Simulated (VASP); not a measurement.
# TePdSe2O (P4/mmm) in VASP: relaxation of cell and atoms with PBE

Aim: the relaxation of cell and atoms of TePdSe2O with PBE.

Program: VASP 6.6.1. These are calculated values, not measurements. Logs are shortened: lines on timing, memory, paths and dates and some standing lists are left out, and cuts for length are marked.

## (1) The cell of the first run

Symmetry: P4/mmm, No. 123, tetragonal system. Conventional cell: a = 4.673 Å, b = 4.673 Å, c = 4.653 Å, α = 90.00°, β = 90.00°, γ = 90.00°. Within 4.3 Å of Te (site symmetry 4/mmm) lie 8 Se at 3.30 Å and 4 O at 3.30 Å and 8 Pd at 4.04 Å. Within 3.1 Å of Pd (site symmetry 4/mmm) lie 2 O at 2.33 Å and 4 Se at 2.34 Å. Se (site symmetry mmm) has 2 Pd at 2.34 Å within 3.1 Å. Within 3.1 Å of O (site symmetry 4/mmm) lie 2 Pd at 2.33 Å.

The cell was generated, and may not be a known phase.

## (2) Relaxation of cell and atoms, PBE

File INCAR:

```
SYSTEM = TePdSe2O
PREC = Accurate
ENCUT = 600
EDIFF = 1E-7
ISMEAR = 0
SIGMA = 0.1
LREAL = .False.
LASPH = .True.
NELM = 100
ALGO = Normal
ISIF = 3
LWAVE = .False.
LCHARG = .False.
GGA = PE
IBRION = 2
NSW = 100
EDIFFG = -0.01
```

File KPOINTS:

```
Automatic mesh
0
Gamma
  8 8 8
  0 0 0
```

File POSCAR:

```
TePdSe2O
1.0
    4.6734250300      0.0000000000      0.0000000000
    0.0000000000      4.6734250300      0.0000000000
    0.0000000000      0.0000000000      4.6534757900
Te Pd Se O
1 1 2 1
Direct
    0.0000000000      0.0000000000      0.0000000000
    0.5000000000      0.5000000000      0.5000000000
    0.0000000000      0.5000000000      0.5000000000
    0.5000000000      0.0000000000      0.5000000000
    0.5000000000      0.5000000000      0.0000000000
```

Potentials or basis: VASP PAW PBE potentials, release 64 (Te, Pd, Se, O).

Command:

```bash
cat potpaw_PBE.64/Te/POTCAR potpaw_PBE.64/Pd/POTCAR potpaw_PBE.64/Se/POTCAR potpaw_PBE.64/O/POTCAR > POTCAR
mpirun -np 1 vasp_std > vasp.out
```

OUTCAR:

```text
SYSTEM = TePdSe2O
   PREC = Accurate
   ENCUT = 600
   EDIFF = 1E-7
   ISMEAR = 0
   LREAL = .False.
   LASPH = .True.
   NELM = 100
   ISIF = 3
   GGA = PE
   IBRION = 2
   NSW = 100
   EDIFFG = -0.01

 ion  position               nearest neighbor table
   1  0.000  0.000  0.000-
   2  0.500  0.500  0.500-   5 2.33   5 2.33   3 2.34   4 2.34   4 2.34   3 2.34
   3  0.000  0.500  0.500-   2 2.34   2 2.34
   4  0.500  0.000  0.500-   2 2.34   2 2.34
   5  0.500  0.500  0.000-   2 2.33   2 2.33

  LATTYP: Found a simple tetragonal cell.
 ALAT       =     4.6734250300
 C/A-ratio  =     0.9957313448

  Lattice vectors:

 A1 = (   4.6734250300,   0.0000000000,   0.0000000000)
 A2 = (   0.0000000000,   4.6734250300,   0.0000000000)
 A3 = (   0.0000000000,   0.0000000000,   4.6534757900)

Analysis of symmetry for initial positions (statically):
=====================================================================
 Subroutine PRICEL returns:
 Original cell was already a primitive cell.

 Routine SETGRP: Setting up the symmetry group for a
 simple tetragonal supercell.

 Subroutine GETGRP returns: Found 16 space group operations
 (whereof 16 operations were pure point group operations)
 out of a pool of 16 trial point group operations.

The static configuration has the point symmetry D_4h.

Analysis of symmetry for dynamics (positions and initial velocities):
=====================================================================
 Subroutine PRICEL returns:
 Original cell was already a primitive cell.

 Routine SETGRP: Setting up the symmetry group for a
 simple tetragonal supercell.

 Subroutine GETGRP returns: Found 16 space group operations
 (whereof 16 operations were pure point group operations)
 out of a pool of 16 trial point group operations.

The dynamic configuration has the point symmetry D_4h.

 Subroutine INISYM returns: Found 16 space group operations
 (whereof 16 operations are pure point group operations),
 and found     1 'primitive' translations

----------------------------------------------------------------------------------------

                                     Primitive cell

  volume of cell :     101.6361

  direct lattice vectors                    reciprocal lattice vectors
     4.673425030  0.000000000  0.000000000     0.213975830  0.000000000  0.000000000
     0.000000000  4.673425030  0.000000000     0.000000000  0.213975830  0.000000000
     0.000000000  0.000000000  4.653475790     0.000000000  0.000000000  0.214893135

  length of vectors
     4.673425030  4.673425030  4.653475790     0.213975830  0.213975830  0.214893135

  position of ions in fractional coordinates (direct lattice)
     0.000000000  0.000000000  0.000000000
     0.500000000  0.500000000  0.500000000
     0.000000000  0.500000000  0.500000000
     0.500000000  0.000000000  0.500000000
     0.500000000  0.500000000  0.000000000

  ion indices of the primitive-cell ions
   primitive index   ion index
                 1           1
                 2           2
                 3           3
                 4           4
                 5           5

----------------------------------------------------------------------------------------

 KPOINTS: Automatic mesh

Automatic generation of k-mesh.
 Grid dimensions read from file:
 generate k-points for:    8    8    8

 Generating k-lattice:

  Cartesian coordinates                     Fractional coordinates (reciprocal lattice)
     0.026746979  0.000000000  0.000000000     0.125000000  0.000000000  0.000000000
     0.000000000  0.026746979  0.000000000     0.000000000  0.125000000  0.000000000
     0.000000000  0.000000000  0.026861642     0.000000000  0.000000000  0.125000000

  Length of vectors
     0.026746979  0.026746979  0.026861642

  Shift w.r.t. Gamma in fractional coordinates (k-lattice)
     0.000000000  0.000000000  0.000000000

 Subroutine IBZKPT returns following result:
 ===========================================

 Found     75 irreducible k-points:

 Following reciprocal coordinates:
            Coordinates               Weight
  0.000000  0.000000  0.000000      1.000000
  0.125000  0.000000  0.000000      4.000000
  0.250000  0.000000  0.000000      4.000000
  0.375000  0.000000  0.000000      4.000000
  0.500000  0.000000  0.000000      2.000000
  0.125000  0.125000  0.000000      4.000000
[... 16 lines left out ...]
  0.375000  0.125000  0.125000     16.000000
  0.500000  0.125000  0.125000      8.000000
 [... further k-points ...]
   k-points           NKPTS =     75   k-points in BZ     NKDIM =     75   number of bands    NBANDS=     21
   number of dos      NEDOS =    301   number of ions     NIONS =      5
   total plane-waves  NPLWV =  64000
   dimension x,y,z NGX =    40 NGY =   40 NGZ =   40
   dimension x,y,z NGXF=    80 NGYF=   80 NGZF=   80
   ions per type =               1   1   2   1
   NGX,Y,Z   is equivalent  to a cutoff of  14.23, 14.23, 14.29 a.u.
   NGXF,Y,Z  is equivalent  to a cutoff of  28.46, 28.46, 28.58 a.u.
 SYSTEM =  TePdSe2O
   PREC   = accura    normal or accurate (medium, high low for compatibility)
   ISTART =      0    job   : 0-new  1-cont  2-samecut
   ICHARG =      2    charge: 1-file 2-atom 10-const
   ISPIN  =      1    spin polarized calculation?
   LNONCOLLINEAR =      F non collinear calculations
   LSORBIT =      F    spin-orbit coupling
   LASPH  =      T    aspherical Exc in radial PAW
   ENCUT  =  600.0 eV  44.10 Ry    6.64 a.u.   9.33  9.33  9.29*2*pi/ulx,y,z
   NELM   =    100;   NELMIN=  2; NELMDL= -5     # of ELM steps
   EDIFF  = 0.1E-06   stopping-criterion for ELM
   LREAL  =      F    real-space projection
   EDIFFG = -.1E-01   stopping-criterion for IOM
   NSW    =    100    number of steps for IOM
   IBRION =      2    ionic relax: 0-MD 1-quasi-New 2-CG
   NFREE  =      1    steps in history (QN), initial steepest desc. (CG)
   ISIF   =      3    stress and relaxation
   ISYM   =      2    0-nonsym 1-usesym 2-fastsym
   POTIM  = 0.5000    time-step for ionic-motion
   TEBEG  =    0.0;   TEEND  =   0.0 temperature during run
   PSTRESS=    0.0 pullay stress
   NELECT =      34.0000    total number of electrons
   NUPDOWN=      -1.0000    fix difference up-down
   EMIN   =  10.00;   EMAX   =-10.00  energy-range for DOS
   EFERMI =   0.00;   METHOD = LEGACY
   ISMEAR =     0;   SIGMA  =   0.10  broadening in eV -4-tet -1-fermi 0-gaus
   EFERMI_NEDOS =   21; number of points for ismear=-14 and -15
   IALGO  =     38    algorithm
   IMIX   =      4    mixing-type and parameters
     AMIX     =   0.40;   BMIX     =  1.00
     AMIX_MAG =   1.60;   BMIX_MAG =  1.00
  volume/ion in A,a.u.               =      20.33       137.17
  Fermi-wavevector in a.u.,A,eV,Ry     =   1.136454  2.147586 17.572296  1.291527
  Thomas-Fermi vector in A             =   2.273159
   LORBIT       =      0    0 simple, 1 ext, 2 COOP (PROOUT), +10 PAW based schemes
   GGA     = PE    functional components
   LHFCALC =     F    Hartree Fock is set to
   AEXX    =    0.0000 exact exchange contribution
   IVDW    =     0    specifies the selected vdW correction
   LEPSILON=     F    determine dielectric tensor
   LRPA    =     F    only Hartree local field effects (RPA)
 conjugate gradient relaxation of ions
 non-spin polarized calculation
 Gauss-broadening in eV      SIGMA  =   0.10
  energy-cutoff  :      600.00
  volume of cell :      101.64
 maximum number of plane-waves:      3416
 NGX is ok and might be reduce to    40

--------------------------------------- Ionic step        1  -------------------------------------------

 number of electron      34.0000007 magnetization

 Free energy of the ion-electron system (eV)
  ---------------------------------------------------
  ext. energy  EPLUGINS =         0.00000000
  ---------------------------------------------------
  free energy    TOTEN  =       -18.06653666 eV

  energy without entropy =      -18.03894777  energy(sigma->0) =      -18.05274221

------------------------ aborting loop because EDIFF is reached ----------------------------------------

  FORCE on cell =-STRESS in cart. coord.  units (eV):
  Direction    XX          YY          ZZ          XY          YZ          ZX
  --------------------------------------------------------------------------------------
  -------------------------------------------------------------------------------------
  Total        5.7580398      5.7580398     -8.8898375      0.0000000      0.0000000     -0.0000000
  in kB       90.7689324     90.7689324   -140.1381519      0.0000000      0.0000000     -0.0000000
  external PRESSURE =      13.7999043 kB  Pullay stress =       0.0000000 kB

 VOLUME and BASIS-vectors are now :
 -----------------------------------------------------------------------------
  energy-cutoff  :      600.00
  volume of cell :      101.64
      direct lattice vectors                 reciprocal lattice vectors
     4.673425030  0.000000000  0.000000000     0.213975830  0.000000000  0.000000000
     0.000000000  4.673425030  0.000000000     0.000000000  0.213975830  0.000000000
     0.000000000  0.000000000  4.653475790     0.000000000  0.000000000  0.214893135
[... 274 lines left out ...]
 POSITION                                       TOTAL-FORCE (eV/Angst)
 -----------------------------------------------------------------------------------
      0.00000      0.00000     -0.00000         0.000000     -0.000000      0.000000
      2.55972      2.55972      1.91145        -0.000000      0.000000      0.000000
      5.11944      2.55972      1.91145        -0.000000      0.000000      0.000000
      2.55972     -0.00000      1.91145        -0.000000      0.000000      0.000000
      2.55972      2.55972      3.82290         0.000000     -0.000000      0.000000
 -----------------------------------------------------------------------------------
    total drift:                               -0.000000      0.000000     -0.000000

  FREE ENERGIE OF THE ION-ELECTRON SYSTEM (eV)
  ---------------------------------------------------
  free  energy   TOTEN  =       -19.7790023380 eV

  energy  without entropy=      -19.7583518586  energy(sigma->0) =      -19.76867710

--------------------------------------- Ionic step        9  -------------------------------------------

 number of electron      34.0000008 magnetization

 Free energy of the ion-electron system (eV)
  ---------------------------------------------------
  ext. energy  EPLUGINS =         0.00000000
  ---------------------------------------------------
  free energy    TOTEN  =       -19.77905444 eV

  energy without entropy =      -19.75826372  energy(sigma->0) =      -19.76865908

 E-fermi :   5.5801     XC(G=0): -10.3804

 val. band max:        5.5681251235   @ k =   0.3750   0.0000   0.3750
 cond. band min:       5.5804939452   @ k =   0.3750   0.1250   0.0000
 fundamental gap:      0.0123688216
 Fermi energy:         5.5800942144

 k-point     1 :       0.0000    0.0000    0.0000
  band No.  band energies     occupation
      1     -12.6366      2.00000
      2      -8.5376      2.00000
      3      -7.0385      2.00000
      4      -4.4743      2.00000
      5       0.2476      2.00000
      6       0.2476      2.00000
[... 13 lines left out ...]
     20       7.8457      0.00000
     21       7.8457      0.00000
[... 529 lines left out ...]
 k-point    24 :       0.5000    0.1250    0.1250
  band No.  band energies     occupation
      1     -12.5168      2.00000
      2      -7.7808      2.00000
      3      -7.4880      2.00000
      4      -5.0885      2.00000
      5      -0.0513      2.00000
      6       0.7538      2.00000
[... 13 lines left out ...]
     20       6.9581      0.00000
     21       7.5994      0.00000

 [... further k-points ...]

------------------------ aborting loop because EDIFF is reached ----------------------------------------

  FORCE on cell =-STRESS in cart. coord.  units (eV):
  Direction    XX          YY          ZZ          XY          YZ          ZX
  --------------------------------------------------------------------------------------
  -------------------------------------------------------------------------------------
  Total       -0.0117702     -0.0117702     -0.0217068      0.0000000      0.0000000      0.0000000
  in kB       -0.1883563     -0.1883563     -0.3473714      0.0000000      0.0000000      0.0000000
  external PRESSURE =      -0.2413613 kB  Pullay stress =       0.0000000 kB

 VOLUME and BASIS-vectors are now :
 -----------------------------------------------------------------------------
  energy-cutoff  :      600.00
  volume of cell :      100.12
      direct lattice vectors                 reciprocal lattice vectors
     5.116133286  0.000000000 -0.000000000     0.195460115 -0.000000000 -0.000000000
    -0.000000000  5.116133286 -0.000000000    -0.000000000  0.195460115  0.000000000
     0.000000000 -0.000000000  3.824976840     0.000000000  0.000000000  0.261439491

 POSITION                                       TOTAL-FORCE (eV/Angst)
 -----------------------------------------------------------------------------------
      0.00000      0.00000     -0.00000         0.000000     -0.000000      0.000000
      2.55807      2.55807      1.91249        -0.000000      0.000000      0.000000
      0.00000      2.55807      1.91249        -0.000000     -0.000000      0.000000
      2.55807     -0.00000      1.91249        -0.000000     -0.000000      0.000000
      2.55807      2.55807     -0.00000         0.000000      0.000000      0.000000
 -----------------------------------------------------------------------------------
    total drift:                               -0.000000      0.000000     -0.000000

  FREE ENERGIE OF THE ION-ELECTRON SYSTEM (eV)
  ---------------------------------------------------
  free  energy   TOTEN  =       -19.7790544362 eV

  energy  without entropy=      -19.7582637217  energy(sigma->0) =      -19.76865908

 reached required accuracy - stopping structural energy minimisation
```

Run time: 11 min. Hardware: 1 thread of Intel Xeon 6975P-C (Granite Rapids), shared host; peak memory 0.43 GiB.

What came out:

- Free energy: -19.7791 eV
- Relaxed volume: 20.02 Å³/atom
- Relaxed cell: a = 5.116 Å, b = 5.116 Å, c = 3.825 Å, α = 90.00°, β = 90.00°, γ = 90.00°
- Space group after relaxing (to 0.1 Å): P4/mmm (No. 123)
- Energy gained by relaxing: 342.5 meV/atom
- Ionic steps: 9
- Pressure after relaxing: 0.0 GPa
- Band gap on the k mesh: zero (bands 17 and 18 overlap by 3.18 eV)

Step by step:
| step | energy change (eV) | largest force (eV/Å) | pressure (GPa) | volume (Å³) |
| --- | --- | --- | --- | --- |
| 1 | 0.0000 | 0.0000 | 1.38 | 101.64 |
| 2 | -1.1358 | 0.0000 | -3.60 | 103.53 |
| 3 | -1.6513 | 0.0000 | -1.99 | 103.85 |
| 4 | -1.6623 | 0.0000 | -3.36 | 103.98 |
| 5 | -1.6745 | 0.0000 | -3.07 | 103.96 |
| 6 | -1.6568 | 0.0000 | 3.59 | 97.18 |
| 7 | -1.7080 | 0.0000 | -0.35 | 100.83 |
| 8 | -1.7125 | 0.0000 | -0.06 | 100.19 |
| 9 | -1.7125 | 0.0000 | -0.02 | 100.12 |

Final structure:
```
CELL_PARAMETERS angstrom
5.11613 0.00000 0.00000
0.00000 5.11613 0.00000
0.00000 0.00000 3.82498
ATOMIC_POSITIONS crystal
Te 0.00000 0.00000 0.00000
Pd 0.50000 0.50000 0.50000
Se 0.00000 0.50000 0.50000
Se 0.50000 0.00000 0.50000
O 0.50000 0.50000 0.00000
```

Caveat: the highest band is partly filled, so the run has too few bands; a cell axis changed by over 15 % at a fixed basis, so the end point is rough; spin-orbit coupling is left out, which moves the levels of the heavy elements.
